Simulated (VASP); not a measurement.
# ScAlSbP3 (P4/mmm) in VASP: notebook

The runs below take ScAlSbP3 through single point, with PBE.

Everything below comes from runs of VASP 6.6.1. Logs are shortened: lines on timing, memory, paths and dates and some standing lists are left out, and cuts for length are marked.

### 1 The cell of the first run

Symmetry: P4/mmm, No. 123, tetragonal system. The conventional cell has a = 4.817 Å, b = 4.817 Å, c = 5.365 Å, α = 90.00°, β = 90.00°, γ = 90.00°. Sc (site symmetry 4/mmm) has 10 P at 2.68 to 3.61 Å and 4 Sb at 3.41 Å within 3.7 Å. Within 3.2 Å of Al (site symmetry 4/mmm) lie 4 P at 2.41 Å and 2 Sb at 2.68 Å. Sb (site symmetry 4/mmm) has 2 Al at 2.68 Å and 4 Sc at 3.41 Å and 8 P at 3.61 Å within 3.7 Å. Within 3.2 Å of P (site symmetry mmm) lie 2 Al at 2.41 Å and 2 P at 2.41 Å. Within 3.2 Å of P (site symmetry 4/mmm) lie 4 P at 2.41 Å and 2 Sc at 2.68 Å.

The cell was generated, and may not be a known phase.

### 2 Single point, PBE

The input, INCAR:

```
SYSTEM = ScAlSbP3
  ALGO = Normal
  EDIFF = 1E-7
  ENCUT = 520
  GGA = PE
  ISIF = 2
  ISMEAR = 0
  LASPH = .True.
  LCHARG = .True.
  LELF = .True.
  LREAL = .False.
  LVHAR = .True.
  LWAVE = .False.
  NBANDS = 26
  NELM = 80
  PREC = Accurate
  SIGMA = 0.1
```

The input, KPOINTS:

```
k-points
0
Gamma
  4 4 2
  0 0 0
```

The input, POSCAR:

```
ScAlSbP3
1.0
    4.8173989739      0.0000000000      0.0000000000
    0.0000000000      4.8173989739      0.0000000000
    0.0000000000      0.0000000000      5.3649732236
Sc Al Sb P
1 1 1 3
Direct
    0.0000000000      0.0000000000      0.0000000000
    0.5000000000      0.5000000000      0.5000000000
    0.5000000000      0.5000000000      0.0000000000
    0.0000000000      0.5000000000      0.5000000000
    0.5000000000      0.0000000000      0.5000000000
    0.0000000000      0.0000000000      0.5000000000
```

Potentials or basis: VASP PAW PBE potentials, release 64 (Sc_sv, Al, Sb, P).

The run is started by

```console
> cat potpaw_PBE.64/Sc_sv/POTCAR potpaw_PBE.64/Al/POTCAR potpaw_PBE.64/Sb/POTCAR potpaw_PBE.64/P/POTCAR > POTCAR
> mpirun -np 1 vasp_std > vasp.out
```

OUTCAR:

```text
SYSTEM = ScAlSbP3
   EDIFF = 1E-7
   ENCUT = 520
   GGA = PE
   ISIF = 2
   ISMEAR = 0
   LASPH = .True.
   LREAL = .False.
   NELM = 80
   PREC = Accurate

 ion  position               nearest neighbor table
   1  0.000  0.000  0.000-   6 2.68   6 2.68   3 3.41   3 3.41   3 3.41   3 3.41
   2  0.500  0.500  0.500-   4 2.41   5 2.41   5 2.41   4 2.41   3 2.68   3 2.68
   3  0.500  0.500  0.000-   2 2.68   2 2.68   1 3.41   1 3.41   1 3.41   1 3.41
   4  0.000  0.500  0.500-   2 2.41   6 2.41   6 2.41   2 2.41
   5  0.500  0.000  0.500-   2 2.41   6 2.41   2 2.41   6 2.41
   6  0.000  0.000  0.500-   4 2.41   5 2.41   4 2.41   5 2.41   1 2.68   1 2.68

  LATTYP: Found a simple tetragonal cell.
 ALAT       =     4.8173989739
 C/A-ratio  =     1.1136659539

  Lattice vectors:

 A1 = (   4.8173989739,   0.0000000000,   0.0000000000)
 A2 = (   0.0000000000,   4.8173989739,   0.0000000000)
 A3 = (   0.0000000000,   0.0000000000,   5.3649732236)

Analysis of symmetry for initial positions (statically):
=====================================================================
 Subroutine PRICEL returns:
 Original cell was already a primitive cell.

 Routine SETGRP: Setting up the symmetry group for a
 simple tetragonal supercell.

 Subroutine GETGRP returns: Found 16 space group operations
 (whereof 16 operations were pure point group operations)
 out of a pool of 16 trial point group operations.

The static configuration has the point symmetry D_4h.

Analysis of symmetry for dynamics (positions and initial velocities):
=====================================================================
 Subroutine PRICEL returns:
 Original cell was already a primitive cell.

 Routine SETGRP: Setting up the symmetry group for a
 simple tetragonal supercell.

 Subroutine GETGRP returns: Found 16 space group operations
 (whereof 16 operations were pure point group operations)
 out of a pool of 16 trial point group operations.

The dynamic configuration has the point symmetry D_4h.

 Subroutine INISYM returns: Found 16 space group operations
 (whereof 16 operations are pure point group operations),
 and found     1 'primitive' translations

----------------------------------------------------------------------------------------

                                     Primitive cell

  volume of cell :     124.5067

  direct lattice vectors                    reciprocal lattice vectors
     4.817398974  0.000000000  0.000000000     0.207580897  0.000000000  0.000000000
     0.000000000  4.817398974  0.000000000     0.000000000  0.207580897  0.000000000
     0.000000000  0.000000000  5.364973224     0.000000000  0.000000000  0.186394220

  length of vectors
     4.817398974  4.817398974  5.364973224     0.207580897  0.207580897  0.186394220

  position of ions in fractional coordinates (direct lattice)
     0.000000000  0.000000000  0.000000000
     0.500000000  0.500000000  0.500000000
     0.500000000  0.500000000  0.000000000
     0.000000000  0.500000000  0.500000000
     0.500000000  0.000000000  0.500000000
     0.000000000  0.000000000  0.500000000

  ion indices of the primitive-cell ions
   primitive index   ion index
                 1           1
                 2           2
                 3           3
                 4           4
                 5           5
                 6           6

----------------------------------------------------------------------------------------

 KPOINTS: k-points

Automatic generation of k-mesh.
 Grid dimensions read from file:
 generate k-points for:    4    4    2

 Generating k-lattice:

  Cartesian coordinates                     Fractional coordinates (reciprocal lattice)
     0.051895224  0.000000000  0.000000000     0.250000000  0.000000000  0.000000000
     0.000000000  0.051895224  0.000000000     0.000000000  0.250000000  0.000000000
     0.000000000  0.000000000  0.093197110     0.000000000  0.000000000  0.500000000

  Length of vectors
     0.051895224  0.051895224  0.093197110

  Shift w.r.t. Gamma in fractional coordinates (k-lattice)
     0.000000000  0.000000000  0.000000000

 Subroutine IBZKPT returns following result:
 ===========================================

 Found     12 irreducible k-points:

 Following reciprocal coordinates:
            Coordinates               Weight
  0.000000  0.000000  0.000000      1.000000
  0.250000  0.000000  0.000000      4.000000
  0.500000  0.000000  0.000000      2.000000
  0.250000  0.250000  0.000000      4.000000
  0.500000  0.250000  0.000000      4.000000
  0.500000  0.500000  0.000000      1.000000
  0.000000  0.000000  0.500000      1.000000
  0.250000  0.000000  0.500000      4.000000
  0.500000  0.000000  0.500000      2.000000
  0.250000  0.250000  0.500000      4.000000
  0.500000  0.250000  0.500000      4.000000
  0.500000  0.500000  0.500000      1.000000
   k-points           NKPTS =     12   k-points in BZ     NKDIM =     12   number of bands    NBANDS=     26
   number of dos      NEDOS =    301   number of ions     NIONS =      6
   total plane-waves  NPLWV =  51840
   dimension x,y,z NGX =    36 NGY =   36 NGZ =   40
   dimension x,y,z NGXF=    72 NGYF=   72 NGZF=   80
   ions per type =               1   1   1   3
   NGX,Y,Z   is equivalent  to a cutoff of  12.42, 12.42, 12.39 a.u.
   NGXF,Y,Z  is equivalent  to a cutoff of  24.85, 24.85, 24.79 a.u.
 SYSTEM =  ScAlSbP3
   PREC   = accura    normal or accurate (medium, high low for compatibility)
   ISTART =      0    job   : 0-new  1-cont  2-samecut
   ICHARG =      2    charge: 1-file 2-atom 10-const
   ISPIN  =      1    spin polarized calculation?
   LNONCOLLINEAR =      F non collinear calculations
   LSORBIT =      F    spin-orbit coupling
   LASPH  =      T    aspherical Exc in radial PAW
   ENCUT  =  520.0 eV  38.22 Ry    6.18 a.u.   8.96  8.96  9.98*2*pi/ulx,y,z
   NELM   =     80;   NELMIN=  2; NELMDL= -5     # of ELM steps
   EDIFF  = 0.1E-06   stopping-criterion for ELM
   LREAL  =      F    real-space projection
   EDIFFG = 0.1E-05   stopping-criterion for IOM
   NSW    =      0    number of steps for IOM
   IBRION =     -1    ionic relax: 0-MD 1-quasi-New 2-CG
   NFREE  =      0    steps in history (QN), initial steepest desc. (CG)
   ISIF   =      2    stress and relaxation
   ISYM   =      2    0-nonsym 1-usesym 2-fastsym
   POTIM  = 0.5000    time-step for ionic-motion
   TEBEG  =    0.0;   TEEND  =   0.0 temperature during run
   PSTRESS=    0.0 pullay stress
   NELECT =      34.0000    total number of electrons
   NUPDOWN=      -1.0000    fix difference up-down
   EMIN   =  10.00;   EMAX   =-10.00  energy-range for DOS
   EFERMI =   0.00;   METHOD = LEGACY
   ISMEAR =     0;   SIGMA  =   0.10  broadening in eV -4-tet -1-fermi 0-gaus
   EFERMI_NEDOS =   21; number of points for ismear=-14 and -15
   IALGO  =     38    algorithm
   IMIX   =      4    mixing-type and parameters
     AMIX     =   0.40;   BMIX     =  1.00
     AMIX_MAG =   1.60;   BMIX_MAG =  1.00
  volume/ion in A,a.u.               =      20.75       140.04
  Fermi-wavevector in a.u.,A,eV,Ry     =   1.062112  2.007100 15.348478  1.128081
  Thomas-Fermi vector in A             =   2.197551
   LORBIT       =      0    0 simple, 1 ext, 2 COOP (PROOUT), +10 PAW based schemes
   GGA     = PE    functional components
   LHFCALC =     F    Hartree Fock is set to
   AEXX    =    0.0000 exact exchange contribution
   IVDW    =     0    specifies the selected vdW correction
   LEPSILON=     F    determine dielectric tensor
   LRPA    =     F    only Hartree local field effects (RPA)
 non-spin polarized calculation
 Gauss-broadening in eV      SIGMA  =   0.10
  energy-cutoff  :      520.00
  volume of cell :      124.51
 maximum number of plane-waves:      3384
 NGX is ok and might be reduce to    36

 number of electron      33.9999998 magnetization

 Free energy of the ion-electron system (eV)
  ---------------------------------------------------
  ext. energy  EPLUGINS =         0.00000000
  ---------------------------------------------------
  free energy    TOTEN  =       -30.17468894 eV

  energy without entropy =      -30.14745191  energy(sigma->0) =      -30.16107043

 E-fermi :   6.4711     XC(G=0):  -9.9731

 val. band max:        6.4435349940   @ k =   0.2500   0.2500   0.0000
 cond. band min:       6.4904590886   @ k =   0.5000   0.2500   0.5000
 fundamental gap:      0.0469240946
 Fermi energy:         6.4711422109

 k-point     1 :       0.0000    0.0000    0.0000
  band No.  band energies     occupation
      1     -44.2627      2.00000
      2     -22.8896      2.00000
      3     -22.8896      2.00000
      4     -22.7964      2.00000
      5      -7.4342      2.00000
      6      -2.9218      2.00000
[... 18 lines left out ...]
     25       8.9712      0.00000
     26       9.5987      0.00000

 k-point     2 :       0.2500    0.0000    0.0000
  band No.  band energies     occupation
      1     -44.2627      2.00000
      2     -22.8908      2.00000
      3     -22.8894      2.00000
      4     -22.7963      2.00000
      5      -7.1025      2.00000
      6      -4.1246      2.00000
[... 18 lines left out ...]
     25      10.2777      0.00000
     26      10.9365      0.00000

 k-point     3 :       0.5000    0.0000    0.0000
  band No.  band energies     occupation
      1     -44.2627      2.00000
      2     -22.8920      2.00000
      3     -22.8892      2.00000
      4     -22.7962      2.00000
      5      -6.4797      2.00000
      6      -5.3219      2.00000
[... 224 lines left out ...]
 k-point    11 :       0.5000    0.2500    0.5000
  band No.  band energies     occupation
      1     -44.2626      2.00000
      2     -22.8918      2.00000
      3     -22.8904      2.00000
      4     -22.7991      2.00000
      5      -5.9890      2.00000
      6      -4.8576      2.00000
[... 18 lines left out ...]
     25      10.4564      0.00000
     26      10.7454      0.00000

 k-point    12 :       0.5000    0.5000    0.5000
  band No.  band energies     occupation
      1     -44.2626      2.00000
      2     -22.8916      2.00000
      3     -22.8916      2.00000
      4     -22.7990      2.00000
      5      -5.1442      2.00000
      6      -4.5927      2.00000
[... 18 lines left out ...]
     25       8.0318      0.00000
     26       9.8299      0.00000

------------------------ aborting loop because EDIFF is reached ----------------------------------------

  FORCE on cell =-STRESS in cart. coord.  units (eV):
  Direction    XX          YY          ZZ          XY          YZ          ZX
  --------------------------------------------------------------------------------------
  -------------------------------------------------------------------------------------
  Total        0.0180077      0.0180077      0.0339179      0.0000000      0.0000000     -0.0000000
  in kB        0.2317263      0.2317263      0.4364620      0.0000000      0.0000000     -0.0000000
  external PRESSURE =       0.2999715 kB  Pullay stress =       0.0000000 kB

 VOLUME and BASIS-vectors are now :
 -----------------------------------------------------------------------------
  energy-cutoff  :      520.00
  volume of cell :      124.51
      direct lattice vectors                 reciprocal lattice vectors
     4.817398974  0.000000000  0.000000000     0.207580897  0.000000000  0.000000000
     0.000000000  4.817398974  0.000000000     0.000000000  0.207580897  0.000000000
     0.000000000  0.000000000  5.364973224     0.000000000  0.000000000  0.186394220

 POSITION                                       TOTAL-FORCE (eV/Angst)
 -----------------------------------------------------------------------------------
      0.00000      0.00000      0.00000         0.000000      0.000000      0.000000
      2.40870      2.40870      2.68249         0.000000      0.000000      0.000000
      2.40870      2.40870      0.00000         0.000000      0.000000      0.000000
      0.00000      2.40870      2.68249         0.000000      0.000000      0.000000
      2.40870      0.00000      2.68249         0.000000      0.000000      0.000000
      0.00000      0.00000      2.68249         0.000000      0.000000      0.000000
 -----------------------------------------------------------------------------------
    total drift:                                0.000000     -0.000000      0.000000

  FREE ENERGIE OF THE ION-ELECTRON SYSTEM (eV)
  ---------------------------------------------------
  free  energy   TOTEN  =       -30.1746889379 eV

  energy  without entropy=      -30.1474519125  energy(sigma->0) =      -30.16107043
```

Wall time 58 s (1 thread of Intel Xeon 6975P-C, shared host); peak memory 0.24 GiB.

What came out:

```yaml
Free_energy: -30.1747 eV
Pressure: 0.0 GPa
Band_gap_on_the_k_mesh: zero (bands 17 and 18 overlap by 0.45 eV)
```

Caveat: the k points lie up to 0.59 Å⁻¹ apart; semilocal functionals underestimate gaps, and a narrow one can read as zero; spin-orbit coupling is left out, which moves the levels of the heavy elements.

[end of part 1 of 2]

The gap in the log of VASP goes by the Fermi energy; the results here count the filled bands.